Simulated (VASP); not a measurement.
# Zn2PtF6 (Fm-3m) in VASP: single point with PBE

Aim: the single point of Zn2PtF6 with PBE.

Everything below comes from runs of VASP 6.6.1. Logs are shortened: lines on timing, memory, paths and dates and some standing lists are left out, and cuts for length are marked.

## 1. The cell of the first run

Symmetry: Fm-3m, No. 225, cubic system. Conventional cell: a = 8.094 Å, b = 8.094 Å, c = 8.094 Å, α = 90.00°, β = 90.00°, γ = 90.00°. Zn (site symmetry -43m) has 12 F at 2.86 Å and 4 Pt at 3.50 Å within 3.8 Å. Pt (site symmetry m-3m) has 6 F at 1.96 Å within 2.6 Å. F (site symmetry 4mm) has 1 Pt at 1.96 Å within 2.6 Å.

The cell was generated, and may not be a known phase.

## 2. Single point, PBE

Input file INCAR:

```
SYSTEM = Zn2PtF6
PREC = Accurate
ENCUT = 1350
EDIFF = 1E-6
ISMEAR = 0
SIGMA = 0.1
LREAL = .FALSE.
LASPH = .TRUE.
NELM = 120
ALGO = Normal
ISIF = 2
LWAVE = .FALSE.
LCHARG = .TRUE.
GGA = PE
LELF = .TRUE.
LVHAR = .TRUE.
NBANDS = 52
GGA_COMPAT = .FALSE.
```

Input file KPOINTS:

```
regular mesh
0
G
  4 4 4
  0 0 0
```

Input file POSCAR:

```
Zn2PtF6
1.0
    0.0000000000      4.0470149061      4.0470149061
    4.0470149061      0.0000000000      4.0470149061
    4.0470149061      4.0470149061      0.0000000000
Zn Pt F
2 1 6
Direct
    0.2500000000      0.2500000000      0.2500000000
    0.7500000000      0.7500000000      0.7500000000
    0.0000000000      0.0000000000      0.0000000000
    0.2416630528      0.7583369472      0.2416630528
    0.2416630528      0.7583369472      0.7583369472
    0.7583369472      0.7583369472      0.2416630528
    0.7583369472      0.2416630528      0.2416630528
    0.2416630528      0.2416630528      0.7583369472
    0.7583369472      0.2416630528      0.7583369472
```

Potentials or basis: VASP PAW PBE potentials, release 64 (Zn, Pt_sv_GW, F_h).

Command:

```sh
cat potpaw_PBE.64/Zn/POTCAR potpaw_PBE.64/Pt_sv_GW/POTCAR potpaw_PBE.64/F_h/POTCAR > POTCAR
mpirun -np 1 vasp_std > vasp.out
```

OUTCAR:

```text
SYSTEM = Zn2PtF6
   PREC = Accurate
   ENCUT = 1350
   EDIFF = 1E-6
   ISMEAR = 0
   LREAL = .FALSE.
   LASPH = .TRUE.
   NELM = 120
   ISIF = 2
   GGA = PE

 ion  position               nearest neighbor table
   1  0.250  0.250  0.250-
   2  0.750  0.750  0.750-
   3  0.000  0.000  0.000-   4 1.96   5 1.96   6 1.96   7 1.96   8 1.96   9 1.96
   4  0.242  0.758  0.242-   3 1.96
   5  0.242  0.758  0.758-   3 1.96
   6  0.758  0.758  0.242-   3 1.96
   7  0.758  0.242  0.242-   3 1.96
   8  0.242  0.242  0.758-   3 1.96
   9  0.758  0.242  0.758-   3 1.96

  LATTYP: Found a face centered cubic cell.
 ALAT       =     8.0940298122

  Lattice vectors:

 A1 = (   0.0000000000,   4.0470149061,   4.0470149061)
 A2 = (   4.0470149061,   0.0000000000,   4.0470149061)
 A3 = (   4.0470149061,   4.0470149061,   0.0000000000)

Analysis of symmetry for initial positions (statically):
=====================================================================
 Subroutine PRICEL returns:
 Original cell was already a primitive cell.

 Routine SETGRP: Setting up the symmetry group for a
 face centered cubic supercell.

 Subroutine GETGRP returns: Found 48 space group operations
 (whereof 48 operations were pure point group operations)
 out of a pool of 48 trial point group operations.

The static configuration has the point symmetry O_h .

Analysis of symmetry for dynamics (positions and initial velocities):
=====================================================================
 Subroutine PRICEL returns:
 Original cell was already a primitive cell.

 Routine SETGRP: Setting up the symmetry group for a
 face centered cubic supercell.

 Subroutine GETGRP returns: Found 48 space group operations
 (whereof 48 operations were pure point group operations)
 out of a pool of 48 trial point group operations.

The dynamic configuration has the point symmetry O_h .

 Subroutine INISYM returns: Found 48 space group operations
 (whereof 48 operations are pure point group operations),
 and found     1 'primitive' translations

----------------------------------------------------------------------------------------

                                     Primitive cell

  volume of cell :     132.5667

  direct lattice vectors                    reciprocal lattice vectors
     0.000000000  4.047014906  4.047014906    -0.123547852  0.123547852  0.123547852
     4.047014906  0.000000000  4.047014906     0.123547852 -0.123547852  0.123547852
     4.047014906  4.047014906  0.000000000     0.123547852  0.123547852 -0.123547852

  length of vectors
     5.723343367  5.723343367  5.723343367     0.213991157  0.213991157  0.213991157

  position of ions in fractional coordinates (direct lattice)
     0.250000000  0.250000000  0.250000000
     0.750000000  0.750000000  0.750000000
     0.000000000  0.000000000  0.000000000
     0.241663053  0.758336947  0.241663053
     0.241663053  0.758336947  0.758336947
     0.758336947  0.758336947  0.241663053
     0.758336947  0.241663053  0.241663053
     0.241663053  0.241663053  0.758336947
     0.758336947  0.241663053  0.758336947

  ion indices of the primitive-cell ions
   primitive index   ion index
                 1           1
                 2           2
                 3           3
                 4           4
                 5           5
                 6           6
                 7           7
                 8           8
                 9           9

----------------------------------------------------------------------------------------

 KPOINTS: regular mesh

Automatic generation of k-mesh.
 Grid dimensions read from file:
 generate k-points for:    4    4    4

 Generating k-lattice:

  Cartesian coordinates                     Fractional coordinates (reciprocal lattice)
    -0.030886963  0.030886963  0.030886963     0.250000000  0.000000000  0.000000000
     0.030886963 -0.030886963  0.030886963     0.000000000  0.250000000  0.000000000
     0.030886963  0.030886963 -0.030886963     0.000000000  0.000000000  0.250000000

  Length of vectors
     0.053497789  0.053497789  0.053497789

  Shift w.r.t. Gamma in fractional coordinates (k-lattice)
     0.000000000  0.000000000  0.000000000

 Subroutine IBZKPT returns following result:
 ===========================================

 Found      8 irreducible k-points:

 Following reciprocal coordinates:
            Coordinates               Weight
  0.000000  0.000000  0.000000      1.000000
  0.250000  0.000000  0.000000      8.000000
  0.500000  0.000000  0.000000      4.000000
  0.250000  0.250000  0.000000      6.000000
  0.500000  0.250000  0.000000     24.000000
 -0.250000  0.250000  0.000000     12.000000
  0.500000  0.500000  0.000000      3.000000
 -0.250000  0.500000  0.250000      6.000000
   k-points           NKPTS =      8   k-points in BZ     NKDIM =      8   number of bands    NBANDS=     52
   number of dos      NEDOS =    301   number of ions     NIONS =      9
   total plane-waves  NPLWV = 343000
   dimension x,y,z NGX =    70 NGY =   70 NGZ =   70
   dimension x,y,z NGXF=   140 NGYF=  140 NGZF=  140
   ions per type =               2   1   6
   NGX,Y,Z   is equivalent  to a cutoff of  20.33, 20.33, 20.33 a.u.
   NGXF,Y,Z  is equivalent  to a cutoff of  40.67, 40.67, 40.67 a.u.
 SYSTEM =  Zn2PtF6
   PREC   = accura    normal or accurate (medium, high low for compatibility)
   ISTART =      0    job   : 0-new  1-cont  2-samecut
   ICHARG =      2    charge: 1-file 2-atom 10-const
   ISPIN  =      1    spin polarized calculation?
   LNONCOLLINEAR =      F non collinear calculations
   LSORBIT =      F    spin-orbit coupling
   LASPH  =      T    aspherical Exc in radial PAW
   ENCUT  = 1350.0 eV  99.22 Ry    9.96 a.u.  17.15 17.15 17.15*2*pi/ulx,y,z
   NELM   =    120;   NELMIN=  2; NELMDL= -5     # of ELM steps
   EDIFF  = 0.1E-05   stopping-criterion for ELM
   LREAL  =      F    real-space projection
   EDIFFG = 0.1E-04   stopping-criterion for IOM
   NSW    =      0    number of steps for IOM
   IBRION =     -1    ionic relax: 0-MD 1-quasi-New 2-CG
   NFREE  =      0    steps in history (QN), initial steepest desc. (CG)
   ISIF   =      2    stress and relaxation
   ISYM   =      2    0-nonsym 1-usesym 2-fastsym
   POTIM  = 0.5000    time-step for ionic-motion
   TEBEG  =    0.0;   TEEND  =   0.0 temperature during run
   PSTRESS=    0.0 pullay stress
   NELECT =      84.0000    total number of electrons
   NUPDOWN=      -1.0000    fix difference up-down
   EMIN   =  10.00;   EMAX   =-10.00  energy-range for DOS
   EFERMI =   0.00;   METHOD = LEGACY
   ISMEAR =     0;   SIGMA  =   0.10  broadening in eV -4-tet -1-fermi 0-gaus
   EFERMI_NEDOS =   21; number of points for ismear=-14 and -15
   IALGO  =     38    algorithm
   IMIX   =      4    mixing-type and parameters
     AMIX     =   0.40;   BMIX     =  1.00
     AMIX_MAG =   1.60;   BMIX_MAG =  1.00
  volume/ion in A,a.u.               =      14.73        99.40
  Fermi-wavevector in a.u.,A,eV,Ry     =   1.406122  2.657186 26.901169  1.977180
  Thomas-Fermi vector in A             =   2.528515
   LORBIT       =      0    0 simple, 1 ext, 2 COOP (PROOUT), +10 PAW based schemes
   GGA     = PE    functional components
   LHFCALC =     F    Hartree Fock is set to
   AEXX    =    0.0000 exact exchange contribution
   IVDW    =     0    specifies the selected vdW correction
   LEPSILON=     F    determine dielectric tensor
   LRPA    =     F    only Hartree local field effects (RPA)
 non-spin polarized calculation
 Gauss-broadening in eV      SIGMA  =   0.10
  energy-cutoff  :     1350.00
  volume of cell :      132.57
 maximum number of plane-waves:     15009
 NGX is ok and might be reduce to    70

 number of electron      83.9999997 magnetization

 Free energy of the ion-electron system (eV)
  ---------------------------------------------------
  ext. energy  EPLUGINS =         0.00000000
  ---------------------------------------------------
  free energy    TOTEN  =       -29.43205580 eV

  energy without entropy =      -29.41210437  energy(sigma->0) =      -29.42208009

 E-fermi :   1.5389     XC(G=0):  -9.6215

 val. band max:        1.5045420364   @ k =   0.2500   0.0000   0.0000
 cond. band min:       1.6256866903   @ k =   0.2500   0.2500   0.0000
 fundamental gap:      0.1211446539
 Fermi energy:         1.5388834392

 k-point     1 :       0.0000    0.0000    0.0000
  band No.  band energies     occupation
      1     -99.3595      2.00000
      2     -53.4432      2.00000
      3     -53.4432      2.00000
      4     -53.4432      2.00000
      5     -22.6217      2.00000
      6     -22.1170      2.00000
[... 44 lines left out ...]
     51       9.1733      0.00000
     52       9.1733      0.00000

 k-point     2 :       0.2500    0.0000    0.0000
  band No.  band energies     occupation
      1     -99.3595      2.00000
      2     -53.4432      2.00000
      3     -53.4432      2.00000
      4     -53.4432      2.00000
      5     -22.5723      2.00000
      6     -22.1422      2.00000
[... 44 lines left out ...]
     51       8.4049      0.00000
     52       9.9140      0.00000

 k-point     3 :       0.5000    0.0000    0.0000
  band No.  band energies     occupation
      1     -99.3594      2.00000
      2     -53.4432      2.00000
      3     -53.4432      2.00000
      4     -53.4432      2.00000
      5     -22.5107      2.00000
      6     -22.1623      2.00000
[... 44 lines left out ...]
     51       7.7502      0.00000
     52      10.1125      0.00000
[... 166 lines left out ...]
 k-point     7 :       0.5000    0.5000    0.0000
  band No.  band energies     occupation
      1     -99.3594      2.00000
      2     -53.4432      2.00000
      3     -53.4432      2.00000
      4     -53.4432      2.00000
      5     -22.4853      2.00000
      6     -22.2354      2.00000
[... 44 lines left out ...]
     51       8.9406      0.00000
     52       9.6443      0.00000

 k-point     8 :      -0.2500    0.5000    0.2500
  band No.  band energies     occupation
      1     -99.3595      2.00000
      2     -53.4432      2.00000
      3     -53.4432      2.00000
      4     -53.4432      2.00000
      5     -22.4762      2.00000
      6     -22.2344      2.00000
[... 44 lines left out ...]
     51       8.8559      0.00000
     52       9.9088      0.00000

------------------------ aborting loop because EDIFF is reached ----------------------------------------

  FORCE on cell =-STRESS in cart. coord.  units (eV):
  Direction    XX          YY          ZZ          XY          YZ          ZX
  --------------------------------------------------------------------------------------
  -------------------------------------------------------------------------------------
  Total       -0.0548271     -0.0548271     -0.0548271     -0.0000000      0.0000000      0.0000000
  in kB       -0.6626304     -0.6626304     -0.6626304     -0.0000000      0.0000000      0.0000000
  external PRESSURE =      -0.6626304 kB  Pullay stress =       0.0000000 kB

 VOLUME and BASIS-vectors are now :
 -----------------------------------------------------------------------------
  energy-cutoff  :     1350.00
  volume of cell :      132.57
      direct lattice vectors                 reciprocal lattice vectors
     0.000000000  4.047014906  4.047014906    -0.123547852  0.123547852  0.123547852
     4.047014906  0.000000000  4.047014906     0.123547852 -0.123547852  0.123547852
     4.047014906  4.047014906  0.000000000     0.123547852  0.123547852 -0.123547852

 POSITION                                       TOTAL-FORCE (eV/Angst)
 -----------------------------------------------------------------------------------
      2.02351      2.02351      2.02351        -0.000000      0.000000     -0.000000
      6.07052      6.07052      6.07052        -0.000000     -0.000000     -0.000000
      0.00000      0.00000      0.00000        -0.000000      0.000000      0.000000
      4.04701      1.95603      4.04701        -0.000000      0.034782      0.000000
      6.13800      4.04701      4.04701        -0.034782      0.000000      0.000000
      4.04701      4.04701      6.13800        -0.000000      0.000000     -0.034782
      1.95603      4.04701      4.04701         0.034782      0.000000      0.000000
      4.04701      4.04701      1.95603        -0.000000      0.000000      0.034782
      4.04701      6.13800      4.04701        -0.000000     -0.034782      0.000000
 -----------------------------------------------------------------------------------
    total drift:                               -0.000000     -0.000000     -0.000000

  FREE ENERGIE OF THE ION-ELECTRON SYSTEM (eV)
  ---------------------------------------------------
  free  energy   TOTEN  =       -29.4320558002 eV

  energy  without entropy=      -29.4121043743  energy(sigma->0) =      -29.42208009
```

It took 6.1 min on 1 thread of AMD EPYC 7R13 (Zen 3), shared host; peak memory 0.8 GiB.

What came out:

| Item | Value |
| --- | --- |
| Free energy | -29.4321 eV |
| Pressure | -0.1 GPa |
| Largest force | 0.035 eV/Å |
| Band gap on the k mesh | zero (bands 42 and 43 overlap by 0.63 eV) |

Forces on the atoms (eV/Å):
```
Zn   0.000  0.000  0.000
Zn   0.000  0.000  0.000
Pt   0.000  0.000  0.000
F    0.000  0.035  0.000
F   -0.035  0.000  0.000
F    0.000  0.000 -0.035
F    0.035  0.000  0.000
F    0.000  0.000  0.035
F    0.000 -0.035  0.000
```

Caveat: spin-orbit coupling is left out, which moves the levels of the heavy elements.

The gap in the log of VASP goes by the Fermi energy; the results here count the filled bands.